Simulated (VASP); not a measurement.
# GaAs (Cmcm) in VASP: a series of runs, part 2 of 2

VASP 6.6.1.

**3. Single point, r2SCAN+rVV10**

This run uses another cell than the first one, of 20.13 Å³/atom.

Contents of POSCAR:

```
GaAs
1.0
    1.7975454150     -6.2136000515      0.0000000000
    1.7975454150      6.2136000515      0.0000000000
    0.0000000000      0.0000000000      3.6046506719
Ga As
2 2
Direct
    0.3293055841      0.6706944159      0.7500000000
    0.6706944159      0.3293055841      0.2500000000
    0.8805007859      0.1194992141      0.2500000000
    0.1194992141      0.8805007859      0.7500000000
```

Contents of INCAR.step1:

```
SYSTEM = GaAs
PREC = Accurate
ENCUT = 520
ISMEAR = -1
SIGMA = 0.03
LREAL = .FALSE.
LASPH = .TRUE.
NELM = 100
NBANDS = 26
GGA = PE
ALGO = Normal
EDIFF = 1E-4
LWAVE = .TRUE.
LCHARG = .FALSE.
```

Contents of INCAR.step2:

```
SYSTEM = GaAs
PREC = Accurate
ENCUT = 520
EDIFF = 1E-7
ISMEAR = -1
SIGMA = 0.03
LREAL = .FALSE.
LASPH = .TRUE.
NELM = 100
ALGO = Normal
ISIF = 2
LWAVE = .FALSE.
LCHARG = .FALSE.
METAGGA = R2SCAN
LMIXTAU = .TRUE.
LUSE_VDW = .TRUE.
IVDW_NL = 2
BPARAM = 11.95
CPARAM = 0.0093
NBANDS = 26
ISTART = 1
```

Contents of KPOINTS:

```
regular mesh
0
G
  6 6 6
  0 0 0
```

Potentials or basis: VASP PAW PBE potentials, release 64 (Ga_d, As).

Run with:

```
cat potpaw_PBE.64/Ga_d/POTCAR potpaw_PBE.64/As/POTCAR > POTCAR
cp INCAR.step1 INCAR
mpirun -np 1 vasp_std > vasp.out
cp INCAR.step2 INCAR
mpirun -np 1 vasp_std > vasp.out
```

OUTCAR:

```text
SYSTEM = GaAs
   PREC = Accurate
   ENCUT = 520
   EDIFF = 1E-7
   ISMEAR = -1
   LREAL = .FALSE.
   LASPH = .TRUE.
   NELM = 100
   ISIF = 2
   METAGGA = R2SCAN
   IVDW_NL = 2
   BPARAM = 11.95
   ISTART = 1

 ion  position               nearest neighbor table
   1  0.329  0.671  0.750-   4 2.61   3 2.62   3 2.62   3 2.62   3 2.62
   2  0.671  0.329  0.250-   3 2.61   4 2.62   4 2.62   4 2.62   4 2.62
   3  0.881  0.119  0.250-   2 2.61   1 2.62   1 2.62   1 2.62   1 2.62
   4  0.119  0.881  0.750-   1 2.61   2 2.62   2 2.62   2 2.62   2 2.62

  LATTYP: Found a base centered orthorhombic cell.
 ALAT       =     3.5950908300
 B/A-ratio  =     3.4567138052
 C/A-ratio  =     1.0026591378

  Lattice vectors:

 A1 = (   1.7975454150,  -6.2136000515,   0.0000000000)
 A2 = (   1.7975454150,   6.2136000515,   0.0000000000)
 A3 = (   0.0000000000,   0.0000000000,   3.6046506719)

Analysis of symmetry for initial positions (statically):
=====================================================================
 Subroutine PRICEL returns:
 Original cell was already a primitive cell.

 Routine SETGRP: Setting up the symmetry group for a
 base centered orthorhombic supercell.

 Subroutine GETGRP returns: Found  8 space group operations
 (whereof  4 operations were pure point group operations)
 out of a pool of  8 trial point group operations.

The static configuration has the point symmetry C_2h.
 The point group associated with its full space group is D_2h.

Analysis of symmetry for dynamics (positions and initial velocities):
=====================================================================
 Subroutine PRICEL returns:
 Original cell was already a primitive cell.

 Routine SETGRP: Setting up the symmetry group for a
 base centered orthorhombic supercell.

 Subroutine GETGRP returns: Found  8 space group operations
 (whereof  4 operations were pure point group operations)
 out of a pool of  8 trial point group operations.

The dynamic configuration has the point symmetry C_2h.
 The point group associated with its full space group is D_2h.

 Subroutine INISYM returns: Found  8 space group operations
 (whereof  4 operations are pure point group operations),
 and found     1 'primitive' translations

----------------------------------------------------------------------------------------

                                     Primitive cell

  volume of cell :      80.5223

  direct lattice vectors                    reciprocal lattice vectors
     1.797545415 -6.213600052  0.000000000     0.278157089 -0.080468649  0.000000000
     1.797545415  6.213600052  0.000000000     0.278157089  0.080468649  0.000000000
     0.000000000  0.000000000  3.604650672     0.000000000  0.000000000  0.277419393

  length of vectors
     6.468384274  6.468384274  3.604650672     0.289562721  0.289562721  0.277419393

  position of ions in fractional coordinates (direct lattice)
     0.329305584  0.670694416  0.750000000
     0.670694416  0.329305584  0.250000000
     0.880500786  0.119499214  0.250000000
     0.119499214  0.880500786  0.750000000

  ion indices of the primitive-cell ions
   primitive index   ion index
                 1           1
                 2           2
                 3           3
                 4           4

[... 25 lines left out ...]

 Following reciprocal coordinates:
            Coordinates               Weight
  0.000000  0.000000  0.000000      1.000000
  0.166667  0.000000  0.000000      4.000000
  0.333333  0.000000  0.000000      4.000000
  0.500000  0.000000  0.000000      2.000000
  0.166667  0.166667  0.000000      2.000000
  0.333333  0.166667  0.000000      4.000000
[... 16 lines left out ...]
  0.333333  0.333333  0.166667      4.000000
  0.500000  0.333333  0.166667      8.000000
 [... further k-points ...]
   k-points           NKPTS =     52   k-points in BZ     NKDIM =     52   number of bands    NBANDS=     26
   number of dos      NEDOS =    301   number of ions     NIONS =      4
   total plane-waves  NPLWV =  64512
   dimension x,y,z NGX =    48 NGY =   48 NGZ =   28
   dimension x,y,z NGXF=    96 NGYF=   96 NGZF=   56
   ions per type =               2   2
   NGX,Y,Z   is equivalent  to a cutoff of  12.34, 12.34, 12.91 a.u.
   NGXF,Y,Z  is equivalent  to a cutoff of  24.67, 24.67, 25.83 a.u.
 SYSTEM =  GaAs
   PREC   = accura    normal or accurate (medium, high low for compatibility)
   ISTART =      1    job   : 0-new  1-cont  2-samecut
   ICHARG =      0    charge: 1-file 2-atom 10-const
   ISPIN  =      1    spin polarized calculation?
   LNONCOLLINEAR =      F non collinear calculations
   LSORBIT =      F    spin-orbit coupling
   LASPH  =      T    aspherical Exc in radial PAW
   ENCUT  =  520.0 eV  38.22 Ry    6.18 a.u.  12.03 12.03  6.70*2*pi/ulx,y,z
   NELM   =    100;   NELMIN=  2; NELMDL=  0     # of ELM steps
   EDIFF  = 0.1E-06   stopping-criterion for ELM
   LREAL  =      F    real-space projection
   EDIFFG = 0.1E-05   stopping-criterion for IOM
   NSW    =      0    number of steps for IOM
   IBRION =     -1    ionic relax: 0-MD 1-quasi-New 2-CG
   NFREE  =      0    steps in history (QN), initial steepest desc. (CG)
   ISIF   =      2    stress and relaxation
   ISYM   =      2    0-nonsym 1-usesym 2-fastsym
   POTIM  = 0.5000    time-step for ionic-motion
   TEBEG  =    0.0;   TEEND  =   0.0 temperature during run
   PSTRESS=    0.0 pullay stress
   NELECT =      36.0000    total number of electrons
   NUPDOWN=      -1.0000    fix difference up-down
   EMIN   =  10.00;   EMAX   =-10.00  energy-range for DOS
   EFERMI =   0.00;   METHOD = LEGACY
   ISMEAR =    -1;   SIGMA  =   0.03  broadening in eV -4-tet -1-fermi 0-gaus
   EFERMI_NEDOS =   21; number of points for ismear=-14 and -15
   IALGO  =     38    algorithm
   IMIX   =      4    mixing-type and parameters
     AMIX     =   0.40;   BMIX     =  1.00
     AMIX_MAG =   1.60;   BMIX_MAG =  1.00
  volume/ion in A,a.u.               =      20.13       135.85
  Fermi-wavevector in a.u.,A,eV,Ry     =   1.251806  2.365570 21.320563  1.567017
  Thomas-Fermi vector in A             =   2.385736
   LORBIT       =      0    0 simple, 1 ext, 2 COOP (PROOUT), +10 PAW based schemes
   METAGGA = R2SCAN    functional components
   LHFCALC =     F    Hartree Fock is set to
   AEXX    =    0.0000 exact exchange contribution
   IVDW_NL    =     2    kernel type
   BPARAM     =11.9500
   IVDW    =     0    specifies the selected vdW correction
   LEPSILON=     F    determine dielectric tensor
   LRPA    =     F    only Hartree local field effects (RPA)
 non-spin polarized calculation
  energy-cutoff  :      520.00
  volume of cell :       80.52
 maximum number of plane-waves:      2185
   NGX = 25   NGY = 25   NGZ = 13

 number of electron      36.0000003 magnetization

 Free energy of the ion-electron system (eV)
  ---------------------------------------------------
  ext. energy  EPLUGINS =         0.00000000
  ---------------------------------------------------
  free energy    TOTEN  =       -51.23545712 eV

  energy without entropy =      -51.23305040  energy(sigma->0) =      -51.23425376

 E-fermi :   4.7278     XC(G=0): -11.1075

 val. band max:        4.7274852679   @ k =  -0.1667   0.1667   0.0000
 cond. band min:       4.7337412248   @ k =  -0.1667   0.1667   0.1667
 fundamental gap:      0.0062559569
 Fermi energy:         4.7277894143

 k-point     1 :       0.0000    0.0000    0.0000
  band No.  band energies     occupation
      1     -10.7405      2.00000
      2     -10.5691      2.00000
      3     -10.5544      2.00000
      4     -10.5271      2.00000
      5     -10.5241      2.00000
      6     -10.5111      2.00000
[... 685 lines left out ...]
     25      11.3943      0.00000
     26      12.5190      0.00000

 [... further k-points ...]

------------------------ aborting loop because EDIFF is reached ----------------------------------------

  FORCE on cell =-STRESS in cart. coord.  units (eV):
  Direction    XX          YY          ZZ          XY          YZ          ZX
  --------------------------------------------------------------------------------------
  -------------------------------------------------------------------------------------
  Total        0.0883682      0.0688249      0.1097650      0.0000000      0.0000000      0.0000000
  in kB        1.7582882      1.3694302      2.1840274      0.0000000      0.0000000      0.0000000
  external PRESSURE =       1.7705820 kB  Pullay stress =       0.0000000 kB

 VOLUME and BASIS-vectors are now :
 -----------------------------------------------------------------------------
  energy-cutoff  :      520.00
  volume of cell :       80.52
      direct lattice vectors                 reciprocal lattice vectors
     1.797545415 -6.213600052  0.000000000     0.278157089 -0.080468649  0.000000000
     1.797545415  6.213600052  0.000000000     0.278157089  0.080468649  0.000000000
     0.000000000  0.000000000  3.604650672     0.000000000  0.000000000  0.277419393

 POSITION                                       TOTAL-FORCE (eV/Angst)
 -----------------------------------------------------------------------------------
      1.79755      2.12125      2.70349         0.000000     -0.008642      0.000000
      1.79755     -2.12125      0.90116         0.000000      0.008642     -0.000000
      1.79755     -4.72856      0.90116         0.000000     -0.020664      0.000000
      1.79755      4.72856      2.70349         0.000000      0.020664      0.000000
 -----------------------------------------------------------------------------------
    total drift:                                0.000000     -0.000000      0.000000

  FREE ENERGIE OF THE ION-ELECTRON SYSTEM (eV)
  ---------------------------------------------------
  free  energy   TOTEN  =       -51.2354571172 eV

  energy  without entropy=      -51.2330504011  energy(sigma->0) =      -51.23425376
```

Run time: 7.6 min. Hardware: 1 thread of AMD EPYC 9R45 (Zen 5), shared host; peak memory 0.51 GiB.

Results:

- Free energy: -51.2355 eV
- Pressure: 0.2 GPa
- Largest force: 0.021 eV/Å
- Band gap on the k mesh: zero (bands 18 and 19 overlap by 1.96 eV)

Forces on the atoms (eV/Å):
```
Ga   0.000 -0.009  0.000
Ga   0.000  0.009  0.000
As   0.000 -0.021  0.000
As   0.000  0.021  0.000
```

Levels at points of the mesh, in eV from the Fermi level:
```csv
k point,band 15,band 16,band 17,band 18,band 19,band 20,band 21,band 22
"(0.00, 0.00, 0.00)",-1.71,-1.64,-0.60,-0.10,0.66,1.02,4.88,4.95
"(0.50, 0.00, 0.00)",-2.89,-1.76,0.45,0.96,3.35,3.56,3.95,4.05
"(0.50, 0.50, 0.00)",-1.95,-1.68,-1.48,-0.69,-0.09,1.09,4.71,5.84
"(0.00, 0.00, 0.50)",-3.19,-3.19,0.78,0.78,3.97,3.97,4.14,4.14
"(0.50, 0.00, 0.50)",-4.49,-4.49,-3.84,-3.84,-0.46,-0.46,3.55,3.55
"(0.50, 0.50, 0.50)",-1.36,-1.36,0.69,0.69,2.14,2.14,3.78,3.78
```

Caveat: the PAW data sets were made with another functional, which shifts forces and pressure a little.

The gap in the log of VASP goes by the Fermi energy; the results here count the filled bands.